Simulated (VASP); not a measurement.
# Rb (Im-3m) in VASP: further runs

Rb is run at these levels: PBEsol; tasks: single point, relaxation of cell and atoms.

All numbers are computed with VASP 6.6.1; they aren't measurements. Logs are shortened: lines on timing, memory, paths and dates and some standing lists are left out, and cuts for length are marked.

### Step 1. The cell of the first run

It takes space group Im-3m (No. 229, cubic). The conventional cell has a = 5.600 Å, b = 5.600 Å, c = 5.600 Å, α = 90.00°, β = 90.00°, γ = 90.00°.

### Step 2. Single point, PBEsol

Input file INCAR:

```
ALGO = Normal ; EDIFF = 1E-6
ENCUT = 500 ; GGA = PS
GGA_COMPAT = F ; ISIF = 2
ISMEAR = 0 ; LASPH = T
LCHARG = F ; LREAL = F
LWAVE = F ; NBANDS = 10
NELM = 120 ; PREC = Accurate
SIGMA = 0.05
```

Input file KPOINTS:

```
k-points
0
Gamma
  6 6 6
```

Input file POSCAR:

```
Rb
1.0
   -2.8000000000      2.8000000000      2.8000000000
    2.8000000000     -2.8000000000      2.8000000000
    2.8000000000      2.8000000000     -2.8000000000
Rb
1
Direct
    0.0000000000      0.0000000000      0.0000000000
```

Potentials or basis: VASP PAW PBE potentials, release 64 (Rb_sv).

On the command line:

```
> cat potpaw_PBE.64/Rb_sv/POTCAR > POTCAR
> mpirun -np 1 vasp_std > vasp.out
```

OUTCAR:

```text
EDIFF = 1E-6
   ENCUT = 500
   GGA = PS
   ISIF = 2
   ISMEAR = 0
   LASPH = T
   LREAL = F
   NELM = 120
   PREC = Accurate

 ion  position               nearest neighbor table
   1  0.000  0.000  0.000-

  LATTYP: Found a body centered cubic cell.
 ALAT       =     5.6000000000

  Lattice vectors:

 A1 = (  -2.8000000000,   2.8000000000,   2.8000000000)
 A2 = (   2.8000000000,  -2.8000000000,   2.8000000000)
 A3 = (   2.8000000000,   2.8000000000,  -2.8000000000)

Analysis of symmetry for initial positions (statically):
=====================================================================
 Subroutine PRICEL returns:
 Original cell was already a primitive cell.

 Routine SETGRP: Setting up the symmetry group for a
 body centered cubic supercell.

 Subroutine GETGRP returns: Found 48 space group operations
 (whereof 48 operations were pure point group operations)
 out of a pool of 48 trial point group operations.

The static configuration has the point symmetry O_h .

Analysis of symmetry for dynamics (positions and initial velocities):
=====================================================================
 Subroutine PRICEL returns:
 Original cell was already a primitive cell.

 Routine SETGRP: Setting up the symmetry group for a
 body centered cubic supercell.

 Subroutine GETGRP returns: Found 48 space group operations
 (whereof 48 operations were pure point group operations)
 out of a pool of 48 trial point group operations.

The dynamic configuration has the point symmetry O_h .

 Subroutine INISYM returns: Found 48 space group operations
 (whereof 48 operations are pure point group operations),
 and found     1 'primitive' translations

----------------------------------------------------------------------------------------

                                     Primitive cell

  volume of cell :      87.8080

  direct lattice vectors                    reciprocal lattice vectors
    -2.800000000  2.800000000  2.800000000     0.000000000  0.178571429  0.178571429
     2.800000000 -2.800000000  2.800000000     0.178571429  0.000000000  0.178571429
     2.800000000  2.800000000 -2.800000000     0.178571429  0.178571429  0.000000000

  length of vectors
     4.849742261  4.849742261  4.849742261     0.252538136  0.252538136  0.252538136

  position of ions in fractional coordinates (direct lattice)
     0.000000000  0.000000000  0.000000000

  ion indices of the primitive-cell ions
   primitive index   ion index
                 1           1

----------------------------------------------------------------------------------------

 KPOINTS: k-points

Automatic generation of k-mesh.
 Grid dimensions read from file:
 generate k-points for:    6    6    6

 Generating k-lattice:

  Cartesian coordinates                     Fractional coordinates (reciprocal lattice)
     0.000000000  0.029761905  0.029761905     0.166666667  0.000000000  0.000000000
     0.029761905  0.000000000  0.029761905     0.000000000  0.166666667  0.000000000
     0.029761905  0.029761905  0.000000000     0.000000000  0.000000000  0.166666667

  Length of vectors
     0.042089689  0.042089689  0.042089689

  Shift w.r.t. Gamma in fractional coordinates (k-lattice)
     0.000000000  0.000000000  0.000000000

 Subroutine IBZKPT returns following result:
 ===========================================

 Found     16 irreducible k-points:

 Following reciprocal coordinates:
            Coordinates               Weight
  0.000000  0.000000  0.000000      1.000000
  0.166667  0.000000  0.000000     12.000000
  0.333333  0.000000  0.000000     12.000000
  0.500000  0.000000  0.000000      6.000000
  0.166667  0.166667  0.000000     24.000000
  0.333333  0.166667  0.000000     48.000000
[... 8 lines left out ...]
  0.500000  0.500000  0.333333     12.000000
  0.500000  0.500000  0.500000      1.000000
   k-points           NKPTS =     16   k-points in BZ     NKDIM =     16   number of bands    NBANDS=     10
   number of dos      NEDOS =    301   number of ions     NIONS =      1
   total plane-waves  NPLWV =  46656
   dimension x,y,z NGX =    36 NGY =   36 NGZ =   36
   dimension x,y,z NGXF=    72 NGYF=   72 NGZF=   72
   ions per type =               1
   NGX,Y,Z   is equivalent  to a cutoff of  12.34, 12.34, 12.34 a.u.
   NGXF,Y,Z  is equivalent  to a cutoff of  24.68, 24.68, 24.68 a.u.
 SYSTEM =  unknown system
   PREC   = accura    normal or accurate (medium, high low for compatibility)
   ISTART =      0    job   : 0-new  1-cont  2-samecut
   ICHARG =      2    charge: 1-file 2-atom 10-const
   ISPIN  =      1    spin polarized calculation?
   LNONCOLLINEAR =      F non collinear calculations
   LSORBIT =      F    spin-orbit coupling
   LASPH  =      T    aspherical Exc in radial PAW
   ENCUT  =  500.0 eV  36.75 Ry    6.06 a.u.   8.84  8.84  8.84*2*pi/ulx,y,z
   NELM   =    120;   NELMIN=  2; NELMDL= -5     # of ELM steps
   EDIFF  = 0.1E-05   stopping-criterion for ELM
   LREAL  =      F    real-space projection
   EDIFFG = 0.1E-04   stopping-criterion for IOM
   NSW    =      0    number of steps for IOM
   IBRION =     -1    ionic relax: 0-MD 1-quasi-New 2-CG
   NFREE  =      0    steps in history (QN), initial steepest desc. (CG)
   ISIF   =      2    stress and relaxation
   ISYM   =      2    0-nonsym 1-usesym 2-fastsym
   POTIM  = 0.5000    time-step for ionic-motion
   TEBEG  =    0.0;   TEEND  =   0.0 temperature during run
   PSTRESS=    0.0 pullay stress
   NELECT =       9.0000    total number of electrons
   NUPDOWN=      -1.0000    fix difference up-down
   EMIN   =  10.00;   EMAX   =-10.00  energy-range for DOS
   EFERMI =   0.00;   METHOD = LEGACY
   ISMEAR =     0;   SIGMA  =   0.05  broadening in eV -4-tet -1-fermi 0-gaus
   EFERMI_NEDOS =   21; number of points for ismear=-14 and -15
   IALGO  =     38    algorithm
   IMIX   =      4    mixing-type and parameters
     AMIX     =   0.40;   BMIX     =  1.00
     AMIX_MAG =   1.60;   BMIX_MAG =  1.00
  volume/ion in A,a.u.               =      87.81       592.56
  Fermi-wavevector in a.u.,A,eV,Ry     =   0.766145  1.447804  7.986323  0.586978
  Thomas-Fermi vector in A             =   1.866420
   LORBIT       =      0    0 simple, 1 ext, 2 COOP (PROOUT), +10 PAW based schemes
   GGA     = PS    functional components
   LHFCALC =     F    Hartree Fock is set to
   AEXX    =    0.0000 exact exchange contribution
   IVDW    =     0    specifies the selected vdW correction
   LEPSILON=     F    determine dielectric tensor
   LRPA    =     F    only Hartree local field effects (RPA)
 non-spin polarized calculation
 Gauss-broadening in eV      SIGMA  =   0.05
  energy-cutoff  :      500.00
  volume of cell :       87.81
 maximum number of plane-waves:      2250
   NGX = 17   NGY = 17   NGZ = 17

 number of electron       9.0000000 magnetization

 Free energy of the ion-electron system (eV)
  ---------------------------------------------------
  ext. energy  EPLUGINS =         0.00000000
  ---------------------------------------------------
  free energy    TOTEN  =        -1.00640191 eV

  energy without entropy =       -1.00021023  energy(sigma->0) =       -1.00330607

 E-fermi :   0.0446     XC(G=0):  -5.6102

 val. band max:       -0.1795689475   @ k =   0.1667   0.1667   0.1667
 cond. band min:       0.0501676096   @ k =   0.3333   0.1667   0.0000
 fundamental gap:      0.2297365571
 Fermi energy:         0.0446058370

 k-point     1 :       0.0000    0.0000    0.0000
  band No.  band energies     occupation
      1     -28.8111      2.00000
      2     -12.8543      2.00000
      3     -12.8543      2.00000
      4     -12.8543      2.00000
      5      -1.9977      2.00000
      6       3.7386      0.00000
      7       3.7386      0.00000
      8       3.7386      0.00000
      9       4.7110      0.00000
     10       4.7110      0.00000

 k-point     2 :       0.1667    0.0000    0.0000
  band No.  band energies     occupation
      1     -28.8098      2.00000
      2     -12.8823      2.00000
      3     -12.8635      2.00000
      4     -12.8543      2.00000
      5      -1.6637      2.00000
      6       3.1419      0.00000
      7       3.3481      0.00000
      8       4.0521      0.00000
      9       4.4390      0.00000
     10       4.6242      0.00000

 k-point     3 :       0.3333    0.0000    0.0000
  band No.  band energies     occupation
      1     -28.8073      2.00000
      2     -12.9369      2.00000
      3     -12.8816      2.00000
      4     -12.8544      2.00000
      5      -0.7531      2.00000
      6       1.8739      0.00000
      7       2.8198      0.00000
      8       4.5650      0.00000
      9       4.7335      0.00000
     10       4.9502      0.00000

 k-point     4 :       0.5000    0.0000    0.0000
  band No.  band energies     occupation
      1     -28.8060      2.00000
      2     -12.9635      2.00000
      3     -12.8906      2.00000
      4     -12.8544      2.00000
      5       0.2540      0.00000
      6       0.8312      0.00000
      7       2.6169      0.00000
      8       4.3625      0.00000
      9       5.2899      0.00000
     10       5.3486      0.00000
[... 118 lines left out ...]
 k-point    14 :      -0.3333    0.3333    0.3333
  band No.  band energies     occupation
      1     -28.8041      2.00000
      2     -12.9263      2.00000
      3     -12.9120      2.00000
      4     -12.9120      2.00000
      5       0.2960      0.00000
      6       1.7594      0.00000
      7       3.1273      0.00000
      8       3.1273      0.00000
      9       3.5319      0.00000
     10       5.2588      0.00000

 k-point    15 :       0.5000    0.5000    0.3333
  band No.  band energies     occupation
      1     -28.8031      2.00000
      2     -12.9402      2.00000
      3     -12.9220      2.00000
      4     -12.9132      2.00000
      5       1.1059      0.00000
      6       1.2298      0.00000
      7       2.6569      0.00000
      8       3.1645      0.00000
      9       3.8611      0.00000
     10       5.7441      0.00000

 k-point    16 :       0.5000    0.5000    0.5000
  band No.  band energies     occupation
      1     -28.8021      2.00000
      2     -12.9323      2.00000
      3     -12.9323      2.00000
      4     -12.9323      2.00000
      5       1.2668      0.00000
      6       1.2668      0.00000
      7       3.3592      0.00000
      8       3.3592      0.00000
      9       3.3592      0.00000
     10       5.0182      0.00000

------------------------ aborting loop because EDIFF is reached ----------------------------------------

  FORCE on cell =-STRESS in cart. coord.  units (eV):
  Direction    XX          YY          ZZ          XY          YZ          ZX
  --------------------------------------------------------------------------------------
  -------------------------------------------------------------------------------------
  Total       -0.0149455     -0.0149455     -0.0149455     -0.0000000     -0.0000000      0.0000000
  in kB       -0.2727008     -0.2727008     -0.2727008     -0.0000000     -0.0000000      0.0000000
  external PRESSURE =      -0.2727008 kB  Pullay stress =       0.0000000 kB

 VOLUME and BASIS-vectors are now :
 -----------------------------------------------------------------------------
  energy-cutoff  :      500.00
  volume of cell :       87.81
      direct lattice vectors                 reciprocal lattice vectors
    -2.800000000  2.800000000  2.800000000     0.000000000  0.178571429  0.178571429
     2.800000000 -2.800000000  2.800000000     0.178571429  0.000000000  0.178571429
     2.800000000  2.800000000 -2.800000000     0.178571429  0.178571429  0.000000000

 POSITION                                       TOTAL-FORCE (eV/Angst)
 -----------------------------------------------------------------------------------
      0.00000      0.00000      0.00000        -0.000000      0.000000     -0.000000
 -----------------------------------------------------------------------------------
    total drift:                               -0.000000      0.000000      0.000000

  FREE ENERGIE OF THE ION-ELECTRON SYSTEM (eV)
  ---------------------------------------------------
  free  energy   TOTEN  =        -1.0064019138 eV

  energy  without entropy=       -1.0002102283  energy(sigma->0) =       -1.00330607
```

It took 9.6 s on 1 thread of Intel Xeon Platinum 8259CL at 2.50GHz (Skylake/Cascade Lake), shared host; peak memory 0.19 GiB.

What came out:

```
Free energy            : -1.0064 eV
Pressure               : 0.0 GPa
Band gap on the k mesh : zero (an odd number of electrons rules out a gap without spin polarisation)
```

Levels at points of the mesh, in eV from the Fermi level:
```csv
k point,band 2,band 3,band 4,band 5,band 6,band 7
"(0.00, 0.00, 0.00)",-12.90,-12.90,-12.90,-2.04,3.69,3.69
"(0.50, 0.00, 0.00)",-13.01,-12.94,-12.90,0.21,0.79,2.57
"(0.50, 0.50, 0.50)",-12.98,-12.98,-12.98,1.22,1.22,3.31
```

Caveat: the PAW data sets were made with another functional, which shifts forces and pressure a little.

### Step 3. Relaxation of cell and atoms, PBEsol

Input file INCAR:

```
SYSTEM = Rb
  PREC = Accurate
  ENCUT = 500
  EDIFF = 1E-7
  ISMEAR = 0
  SIGMA = 0.05
  LREAL = .False.
  LASPH = .True.
  NELM = 120
  ALGO = Normal
  ISIF = 3
  LWAVE = .False.
  LCHARG = .False.
  GGA = PS
  IBRION = 2
  NSW = 80
  EDIFFG = -0.03
  GGA_COMPAT = .False.
  NELMIN = 4
```

Input file KPOINTS:

```
Automatic mesh
0
Gamma
  6 6 6
  0 0 0
```

POSCAR is that of step 2.

Potentials or basis: VASP PAW PBE potentials, release 64 (Rb_sv).

On the command line:

```
> cat potpaw_PBE.64/Rb_sv/POTCAR > POTCAR
> mpirun -np 1 vasp_std > vasp.out
```

Wall time 12 s (1 thread of Intel Xeon Platinum 8259CL at 2.50GHz (Skylake/Cascade Lake), shared host); peak memory 0.19 GiB.

Results (log left out):

```yaml
Free_energy: -1.0064 eV
Pressure_after_relaxing: 0.0 GPa
Band_gap_on_the_k_mesh: zero (an odd number of electrons rules out a gap without spin polarisation)
```

Final structure:
```
Rb
1.0
    -2.80000    2.80000    2.80000
     2.80000   -2.80000    2.80000
     2.80000    2.80000   -2.80000
Rb
1
Direct
  0.00000 0.00000 0.00000
```

Levels at points of the mesh, in eV from the Fermi level:
```csv
k point,band 1,band 2,band 3,band 4,band 5,band 6,band 7,band 8
"(0.00, 0.00, 0.00)",-28.86,-12.90,-12.90,-12.90,-2.04,3.69,3.69,3.69
"(0.50, 0.00, 0.00)",-28.85,-13.01,-12.94,-12.90,0.21,0.79,2.57,4.32
"(0.50, 0.50, 0.50)",-28.85,-12.98,-12.98,-12.98,1.22,1.22,3.31,3.31
```

Caveat: the PAW data sets were made with another functional, which shifts forces and pressure a little.

The gap in the log of VASP goes by the Fermi energy; the results here count the filled bands.